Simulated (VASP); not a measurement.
# Na (I4/mmm) in VASP: notebook

Na is run at these levels: PBEsol; tasks: single point.

Everything below comes from runs of VASP 6.6.1. Logs are shortened: lines on timing, memory, paths and dates and some standing lists are left out, and cuts for length are marked.

## 1. The cell of the first run

It takes space group I4/mmm (No. 139, tetragonal). Conventional cell: a = 3.603 Å, b = 3.603 Å, c = 5.224 Å, α = 90.00°, β = 90.00°, γ = 90.00°. Within 4.7 Å of Na (site symmetry 4/mmm) lie 12 Na at 3.60 to 3.65 Å.

## 2. Single point, PBEsol

Input file INCAR:

```
SYSTEM = Na
PREC = Accurate
ENCUT = 520
EDIFF = 1E-6
ISMEAR = 0
SIGMA = 0.15
LREAL = .FALSE.
LASPH = .TRUE.
NELM = 60
ALGO = Normal
ISIF = 2
LWAVE = .FALSE.
LCHARG = .FALSE.
GGA = PS
NBANDS = 10
```

Input file KPOINTS:

```
regular mesh
0
G
  16 16 16
  0 0 0
```

Input file POSCAR:

```
Na
1.0
   -1.8014500000      1.8014500000      2.6120919067
    1.8014500000     -1.8014500000      2.6120919067
    1.8014500000      1.8014500000     -2.6120919067
Na
1
Direct
    0.0000000000      0.0000000000      0.0000000000
```

Potentials or basis: VASP PAW PBE potentials, release 64 (Na_pv).

On the command line:

```sh
$ cat potpaw_PBE.64/Na_pv/POTCAR > POTCAR
$ mpirun -np 1 vasp_std > vasp.out
```

OUTCAR:

```text
SYSTEM = Na
   PREC = Accurate
   ENCUT = 520
   EDIFF = 1E-6
   ISMEAR = 0
   LREAL = .FALSE.
   LASPH = .TRUE.
   NELM = 60
   ISIF = 2
   GGA = PS

 ion  position               nearest neighbor table
   1  0.000  0.000  0.000-

  LATTYP: Found a body centered tetragonal cell.
 ALAT       =     3.6029000000
 C/A-ratio  =     1.4499941196

  Lattice vectors:

 A1 = (  -1.8014500000,   1.8014500000,   2.6120919067)
 A2 = (   1.8014500000,  -1.8014500000,   2.6120919067)
 A3 = (   1.8014500000,   1.8014500000,  -2.6120919067)

Analysis of symmetry for initial positions (statically):
=====================================================================
 Subroutine PRICEL returns:
 Original cell was already a primitive cell.

 Routine SETGRP: Setting up the symmetry group for a
 body centered tetragonal supercell.

 Subroutine GETGRP returns: Found 16 space group operations
 (whereof 16 operations were pure point group operations)
 out of a pool of 16 trial point group operations.

The static configuration has the point symmetry D_4h.

Analysis of symmetry for dynamics (positions and initial velocities):
=====================================================================
 Subroutine PRICEL returns:
 Original cell was already a primitive cell.

 Routine SETGRP: Setting up the symmetry group for a
 body centered tetragonal supercell.

 Subroutine GETGRP returns: Found 16 space group operations
 (whereof 16 operations were pure point group operations)
 out of a pool of 16 trial point group operations.

The dynamic configuration has the point symmetry D_4h.

 Subroutine INISYM returns: Found 16 space group operations
 (whereof 16 operations are pure point group operations),
 and found     1 'primitive' translations

----------------------------------------------------------------------------------------

                                     Primitive cell

  volume of cell :      33.9073

  direct lattice vectors                    reciprocal lattice vectors
    -1.801450000  1.801450000  2.612091907     0.000000000  0.277554192  0.191417461
     1.801450000 -1.801450000  2.612091907     0.277554192  0.000000000  0.191417461
     1.801450000  1.801450000 -2.612091907     0.277554192  0.277554192  0.000000000

  length of vectors
     3.648762576  3.648762576  3.648762576     0.337160161  0.337160161  0.392520903

  position of ions in fractional coordinates (direct lattice)
     0.000000000  0.000000000  0.000000000

[... 79 lines left out ...]
   IBRION =     -1    ionic relax: 0-MD 1-quasi-New 2-CG
   NFREE  =      0    steps in history (QN), initial steepest desc. (CG)
   ISIF   =      2    stress and relaxation
   ISYM   =      2    0-nonsym 1-usesym 2-fastsym
   POTIM  = 0.5000    time-step for ionic-motion
   TEBEG  =    0.0;   TEEND  =   0.0 temperature during run
   PSTRESS=    0.0 pullay stress
   NELECT =       7.0000    total number of electrons
   NUPDOWN=      -1.0000    fix difference up-down
   EMIN   =  10.00;   EMAX   =-10.00  energy-range for DOS
   EFERMI =   0.00;   METHOD = LEGACY
   ISMEAR =     0;   SIGMA  =   0.15  broadening in eV -4-tet -1-fermi 0-gaus
   EFERMI_NEDOS =   21; number of points for ismear=-14 and -15
   IALGO  =     38    algorithm
   IMIX   =      4    mixing-type and parameters
     AMIX     =   0.40;   BMIX     =  1.00
     AMIX_MAG =   1.60;   BMIX_MAG =  1.00
  volume/ion in A,a.u.               =      33.91       228.82
  Fermi-wavevector in a.u.,A,eV,Ry     =   0.967557  1.828418 12.737319  0.936167
  Thomas-Fermi vector in A             =   2.097453
   LORBIT       =      0    0 simple, 1 ext, 2 COOP (PROOUT), +10 PAW based schemes
   GGA     = PS    functional components
   LHFCALC =     F    Hartree Fock is set to
   AEXX    =    0.0000 exact exchange contribution
   IVDW    =     0    specifies the selected vdW correction
   LEPSILON=     F    determine dielectric tensor
   LRPA    =     F    only Hartree local field effects (RPA)
 non-spin polarized calculation
 Gauss-broadening in eV      SIGMA  =   0.15
  energy-cutoff  :      520.00
  volume of cell :       33.91
 maximum number of plane-waves:       928
   NGX = 13   NGY = 13   NGZ = 13

 number of electron       7.0000002 magnetization

 Free energy of the ion-electron system (eV)
  ---------------------------------------------------
  ext. energy  EPLUGINS =         0.00000000
  ---------------------------------------------------
  free energy    TOTEN  =        -1.39844622 eV

  energy without entropy =       -1.39376917  energy(sigma->0) =       -1.39610770

 E-fermi :   0.5807     XC(G=0):  -6.7414

 val. band max:        0.5782070726   @ k =   0.5000   0.1875   0.0625
 cond. band min:       0.5949683562   @ k =  -0.2500   0.4375   0.0625
 fundamental gap:      0.0167612837
 Fermi energy:         0.5807437242

 k-point     1 :       0.0000    0.0000    0.0000
  band No.  band energies     occupation
      1     -24.1454      2.00000
      2     -24.1454      2.00000
      3     -24.1454      2.00000
      4      -2.9022      2.00000
      5      12.1568      0.00000
      6      12.2508      0.00000
      7      12.2508      0.00000
      8      13.3817      0.00000
      9      14.0710      0.00000
     10      14.0802      0.00000
[... 287 lines left out ...]
 k-point    24 :      -0.0625    0.0625    0.0000
  band No.  band energies     occupation
      1     -24.1473      2.00000
      2     -24.1462      2.00000
      3     -24.1461      2.00000
      4      -2.8082      2.00000
      5      11.3552      0.00000
      6      11.6035      0.00000
      7      11.6700      0.00000
      8      13.5643      0.00000
      9      14.4574      0.00000
     10      14.8070      0.00000

 [... further k-points ...]

------------------------ aborting loop because EDIFF is reached ----------------------------------------

  FORCE on cell =-STRESS in cart. coord.  units (eV):
  Direction    XX          YY          ZZ          XY          YZ          ZX
  --------------------------------------------------------------------------------------
  -------------------------------------------------------------------------------------
  Total        0.1324900      0.1324900      0.1114609      0.0000000     -0.0000000      0.0000000
  in kB        6.2603804      6.2603804      5.2667202      0.0000000     -0.0000000      0.0000000
  external PRESSURE =       5.9291604 kB  Pullay stress =       0.0000000 kB

 VOLUME and BASIS-vectors are now :
 -----------------------------------------------------------------------------
  energy-cutoff  :      520.00
  volume of cell :       33.91
      direct lattice vectors                 reciprocal lattice vectors
    -1.801450000  1.801450000  2.612091907     0.000000000  0.277554192  0.191417461
     1.801450000 -1.801450000  2.612091907     0.277554192  0.000000000  0.191417461
     1.801450000  1.801450000 -2.612091907     0.277554192  0.277554192  0.000000000

 POSITION                                       TOTAL-FORCE (eV/Angst)
 -----------------------------------------------------------------------------------
      0.00000      0.00000      0.00000         0.000000     -0.000000     -0.000000
 -----------------------------------------------------------------------------------
    total drift:                                0.000000      0.000000      0.000000

  FREE ENERGIE OF THE ION-ELECTRON SYSTEM (eV)
  ---------------------------------------------------
  free  energy   TOTEN  =        -1.3984462236 eV

  energy  without entropy=       -1.3937691696  energy(sigma->0) =       -1.39610770
```

Wall time 53 s (1 thread of AMD EPYC 7R43 (Zen 3), shared host); peak memory 0.18 GiB.

What came out:

* Free energy: -1.3984 eV
* Pressure: 0.6 GPa
* Band gap on the k mesh: zero (an odd number of electrons rules out a gap without spin polarisation)

Levels at points of the mesh, in eV from the Fermi level:
| k point | band 1 | band 2 | band 3 | band 4 | band 5 | band 6 | band 7 | band 8 | band 9 |
| --- | --- | --- | --- | --- | --- | --- | --- | --- | --- |
| (0.00, 0.00, 0.00) | -24.73 | -24.73 | -24.73 | -3.48 | 11.58 | 11.67 | 11.67 | 12.80 | 13.49 |
| (0.50, 0.00, 0.00) | -24.78 | -24.73 | -24.73 | 0.54 | 1.05 | 10.42 | 10.79 | 11.50 | 12.02 |
| (0.50, 0.50, 0.00) | -24.77 | -24.75 | -24.74 | 1.94 | 2.51 | 6.44 | 7.48 | 7.50 | 9.78 |
| (0.50, 0.50, 0.50) | -24.77 | -24.74 | -24.74 | 1.67 | 2.26 | 6.67 | 7.78 | 7.78 | 10.00 |

Caveat: the PAW data sets were made with another functional, which shifts forces and pressure a little.

## 3. Single point, PBEsol

This run uses another cell than the first one, of 34.47 Å³/atom.

Input file INCAR:

```
SYSTEM = Na
PREC = Accurate ; ENCUT = 520
EDIFF = 1E-6 ; ISMEAR = 0
SIGMA = 0.15 ; LREAL = .False.
LASPH = .True. ; NELM = 80
ALGO = Fast ; ISIF = 2
LWAVE = .False. ; LCHARG = .False.
GGA = PS ; NBANDS = 10
```

Input file KPOINTS:

```
Automatic mesh
0
Gamma
  16 16 16
  0 0 0
```

Input file POSCAR:

```
Na
1.0
   -1.8014500000      1.8014500000      2.6556500000
    1.8014500000     -1.8014500000      2.6556500000
    1.8014500000      1.8014500000     -2.6556500000
Na
1
Direct
    0.0000000000      0.0000000000      0.0000000000
```

Potentials or basis: VASP PAW PBE potentials, release 64 (Na_pv).

On the command line:

```sh
$ cat potpaw_PBE.64/Na_pv/POTCAR > POTCAR
$ mpirun -np 1 vasp_std > vasp.out
```

Wall time 1.9 min (1 thread of AMD EPYC 7R43 (Zen 3), shared host); peak memory 0.19 GiB.

Results (log left out):

* Free energy: -1.4001 eV
* Pressure: 0.6 GPa
* Band gap on the k mesh: zero (an odd number of electrons rules out a gap without spin polarisation)

Stress tensor (GPa, compression positive):
```
0.62 0.00 0.00
0.00 0.62 0.00
0.00 0.00 0.45
```

Levels at points of the mesh, in eV from the Fermi level:
```csv
k point,band 1,band 2,band 3,band 4,band 5,band 6,band 7,band 8,band 9
"(0.00, 0.00, 0.00)",-24.74,-24.74,-24.74,-3.45,11.44,11.59,11.59,12.69,13.34
"(0.50, 0.00, 0.00)",-24.79,-24.75,-24.75,0.54,1.04,10.20,10.82,11.14,12.01
"(0.50, 0.50, 0.00)",-24.78,-24.76,-24.76,1.98,2.54,6.35,7.33,7.36,9.59
"(0.50, 0.50, 0.50)",-24.78,-24.76,-24.76,1.54,2.13,6.72,7.81,7.81,9.96
```

Caveat: the PAW data sets were made with another functional, which shifts forces and pressure a little.

## 4. Single point, PBEsol

This run uses another cell than the first one, of 34.50 Å³/atom.

Input file INCAR:

```
PREC = Accurate
ENCUT = 520
EDIFF = 1E-6
ISMEAR = 0
SIGMA = 0.15
LREAL = F
LASPH = T
NELM = 100
ALGO = Normal
ISIF = 2
LWAVE = F
LCHARG = T
GGA = PS
LELF = T
LVHAR = T
NBANDS = 10
```

Input file KPOINTS:

```
Automatic mesh
0
Gamma
  16 16 16
```

Input file POSCAR:

```
Na
1.0
   -1.8325000000      1.8325000000      2.5685500000
    1.8325000000     -1.8325000000      2.5685500000
    1.8325000000      1.8325000000     -2.5685500000
Na
1
Direct
    0.0000000000      0.0000000000      0.0000000000
```

On the command line:

```sh
$ cat potpaw_PBE.64/Na_pv/POTCAR > POTCAR
$ mpirun -np 1 vasp_std > vasp.out
```

It took 94 s on 1 thread of AMD EPYC 7R43 (Zen 3), shared host; peak memory 0.18 GiB.

Results (log left out):

| Quantity | Value |
| --- | --- |
| Free energy | -1.4006 eV |
| Pressure | 0.4 GPa |
| Band gap on the k mesh | zero (an odd number of electrons rules out a gap without spin polarisation) |

Levels at points of the mesh, in eV from the Fermi level:
```tsv
k point	band 2	band 3	band 4	band 5	band 6	band 7
(0.00, 0.00, 0.00)	-24.74	-24.74	-3.44	11.52	11.52	11.55
(0.50, 0.00, 0.00)	-24.74	-24.74	0.54	1.03	10.45	10.57
(0.50, 0.50, 0.00)	-24.75	-24.75	1.80	2.38	6.49	7.52
(0.50, 0.50, 0.50)	-24.75	-24.75	1.90	2.47	6.41	7.42
```

Caveat: the PAW data sets were made with another functional, which shifts forces and pressure a little.

## 5. Single point, PBEsol

This run uses another cell than the first one, of 35.09 Å³/atom.

Input file INCAR:

```
SYSTEM = Na
PREC = Accurate
ENCUT = 520
EDIFF = 1E-6
ISMEAR = 0
SIGMA = 0.15
LREAL = .False.
LASPH = .True.
NELM = 100
ALGO = Normal
ISIF = 2
LWAVE = .False.
LCHARG = .False.
GGA = PS
NBANDS = 10
```

Input file KPOINTS:

```
regular mesh
0
Gamma
  16 16 16
  0 0 0
```

Input file POSCAR:

```
Na
1.0
   -1.8325000000      1.8325000000      2.6120919067
    1.8325000000     -1.8325000000      2.6120919067
    1.8325000000      1.8325000000     -2.6120919067
Na
1
Direct
    0.0000000000      0.0000000000      0.0000000000
```

Potentials or basis: VASP PAW PBE potentials, release 64 (Na_pv).

On the command line:

```sh
$ cat potpaw_PBE.64/Na_pv/POTCAR > POTCAR
$ mpirun -np 1 vasp_std > vasp.out
```

OUTCAR:

```text
SYSTEM = Na
   PREC = Accurate
   ENCUT = 520
   EDIFF = 1E-6
   ISMEAR = 0
   LREAL = .False.
   LASPH = .True.
   NELM = 100
   ISIF = 2
   GGA = PS

 ion  position               nearest neighbor table
   1  0.000  0.000  0.000-

  LATTYP: Found a body centered tetragonal cell.
 ALAT       =     3.6650000000
 C/A-ratio  =     1.4254253243

  Lattice vectors:

 A1 = (  -1.8325000000,   1.8325000000,   2.6120919067)
 A2 = (   1.8325000000,  -1.8325000000,   2.6120919067)
 A3 = (   1.8325000000,   1.8325000000,  -2.6120919067)

Analysis of symmetry for initial positions (statically):
=====================================================================
 Subroutine PRICEL returns:
 Original cell was already a primitive cell.

 Routine SETGRP: Setting up the symmetry group for a
 body centered tetragonal supercell.

 Subroutine GETGRP returns: Found 16 space group operations
 (whereof 16 operations were pure point group operations)
 out of a pool of 16 trial point group operations.

The static configuration has the point symmetry D_4h.

Analysis of symmetry for dynamics (positions and initial velocities):
=====================================================================
 Subroutine PRICEL returns:
 Original cell was already a primitive cell.

 Routine SETGRP: Setting up the symmetry group for a
 body centered tetragonal supercell.

 Subroutine GETGRP returns: Found 16 space group operations
 (whereof 16 operations were pure point group operations)
 out of a pool of 16 trial point group operations.

The dynamic configuration has the point symmetry D_4h.

 Subroutine INISYM returns: Found 16 space group operations
 (whereof 16 operations are pure point group operations),
 and found     1 'primitive' translations

----------------------------------------------------------------------------------------

                                     Primitive cell

[... 111 lines left out ...]
  Thomas-Fermi vector in A             =   2.085539
   LORBIT       =      0    0 simple, 1 ext, 2 COOP (PROOUT), +10 PAW based schemes
   GGA     = PS    functional components
   LHFCALC =     F    Hartree Fock is set to
   AEXX    =    0.0000 exact exchange contribution
   IVDW    =     0    specifies the selected vdW correction
   LEPSILON=     F    determine dielectric tensor
   LRPA    =     F    only Hartree local field effects (RPA)
 non-spin polarized calculation
 Gauss-broadening in eV      SIGMA  =   0.15
  energy-cutoff  :      520.00
  volume of cell :       35.09
 maximum number of plane-waves:       962
   NGX = 13   NGY = 13   NGZ = 13

 number of electron       7.0000010 magnetization

 Free energy of the ion-electron system (eV)
  ---------------------------------------------------
  ext. energy  EPLUGINS =         0.00000000
  ---------------------------------------------------
  free energy    TOTEN  =        -1.40200719 eV

  energy without entropy =       -1.39732824  energy(sigma->0) =       -1.39966771

 E-fermi :   0.4746     XC(G=0):  -6.6480

 val. band max:        0.4581254179   @ k =  -0.2500   0.4375   0.0625
 cond. band min:       0.5208538139   @ k =  -0.3750  -0.3750   0.2500
 fundamental gap:      0.0627283960
 Fermi energy:         0.4745602222

 k-point     1 :       0.0000    0.0000    0.0000
  band No.  band energies     occupation
      1     -24.2737      2.00000
      2     -24.2737      2.00000
      3     -24.2737      2.00000
      4      -2.9314      2.00000
      5      11.8773      0.00000
      6      11.9061      0.00000
      7      11.9061      0.00000
      8      13.0301      0.00000
      9      13.6473      0.00000
     10      13.6475      0.00000
[... 287 lines left out ...]
 k-point    24 :      -0.0625    0.0625    0.0000
  band No.  band energies     occupation
      1     -24.2753      2.00000
      2     -24.2743      2.00000
      3     -24.2743      2.00000
      4      -2.8407      2.00000
      5      11.0503      0.00000
      6      11.3196      0.00000
      7      11.3401      0.00000
      8      13.1544      0.00000
      9      14.0601      0.00000
     10      14.3698      0.00000

 [... further k-points ...]

------------------------ aborting loop because EDIFF is reached ----------------------------------------

  FORCE on cell =-STRESS in cart. coord.  units (eV):
  Direction    XX          YY          ZZ          XY          YZ          ZX
  --------------------------------------------------------------------------------------
  -------------------------------------------------------------------------------------
  Total        0.0604621      0.0604621      0.0547343      0.0000000      0.0000000      0.0000000
  in kB        2.7609443      2.7609443      2.4993878      0.0000000      0.0000000      0.0000000
  external PRESSURE =       2.6737588 kB  Pullay stress =       0.0000000 kB

 VOLUME and BASIS-vectors are now :
 -----------------------------------------------------------------------------
  energy-cutoff  :      520.00
  volume of cell :       35.09
      direct lattice vectors                 reciprocal lattice vectors
    -1.832500000  1.832500000  2.612091907     0.000000000  0.272851296  0.191417461
     1.832500000 -1.832500000  2.612091907     0.272851296  0.000000000  0.191417461
     1.832500000  1.832500000 -2.612091907     0.272851296  0.272851296  0.000000000

 POSITION                                       TOTAL-FORCE (eV/Angst)
 -----------------------------------------------------------------------------------
      0.00000      0.00000      0.00000        -0.000000      0.000000      0.000000
 -----------------------------------------------------------------------------------
    total drift:                                0.000000     -0.000000      0.000000

  FREE ENERGIE OF THE ION-ELECTRON SYSTEM (eV)
  ---------------------------------------------------
  free  energy   TOTEN  =        -1.4020071867 eV

  energy  without entropy=       -1.3973282414  energy(sigma->0) =       -1.39966771
```

OSZICAR:

```text
N       E                     dE             d eps       ncg     rms          rms(c)
DAV:   1     0.285500990098E+02    0.28550E+02   -0.37739E+03  7024   0.591E+02
DAV:   2    -0.755167984018E+00   -0.29305E+02   -0.29168E+02  7224   0.153E+02
DAV:   3    -0.139955678081E+01   -0.64439E+00   -0.64391E+00  8474   0.241E+01
DAV:   4    -0.140447060930E+01   -0.49138E-02   -0.49133E-02  8136   0.207E+00
DAV:   5    -0.140453675580E+01   -0.66147E-04   -0.66146E-04  8006   0.241E-01    0.241E-01
DAV:   6    -0.140267449442E+01    0.18623E-02   -0.27780E-03  8166   0.777E-01    0.144E-01
DAV:   7    -0.140206310981E+01    0.61138E-03   -0.24442E-03  7896   0.651E-01    0.450E-02
DAV:   8    -0.140200694994E+01    0.56160E-04   -0.19312E-04  7962   0.243E-01    0.217E-03
DAV:   9    -0.140200718672E+01   -0.23678E-06   -0.66193E-07  5366   0.889E-03
   1 F= -.14020072E+01 E0= -.13996677E+01  d E =-.467895E-02
```

stdout:

```text
POSCAR found type information on POSCAR Na
 POSCAR found :  1 types and       1 ions
 scaLAPACK will be used
 -----------------------------------------------------------------------------
|                                                                             |
|                                                                             |
|     You enforced a specific xc type in the INCAR file but a different       |
|     I HOPE YOU KNOW WHAT YOU ARE DOING!                                     |
|                                                                             |
 -----------------------------------------------------------------------------

 LDA part: xc-table for (Slater+PW92), standard interpolation
 POSCAR, INCAR and KPOINTS ok, starting setup
 FFT: planning ... GRIDC
 FFT: planning ... GRID_SOFT
 FFT: planning ... GRID
 WAVECAR not read
 entering main loop
```

Run time: 64 s. Hardware: 1 thread of AMD EPYC 7R43 (Zen 3), shared host; peak memory 0.19 GiB.

What came out:

- Free energy: -1.4020 eV
- Pressure: 0.3 GPa
- Band gap on the k mesh: zero (an odd number of electrons rules out a gap without spin polarisation)

Caveat: the PAW data sets were made with another functional, which shifts forces and pressure a little.

[end of part 1 of 2]

The gap in the log of VASP goes by the Fermi energy; the results here count the filled bands.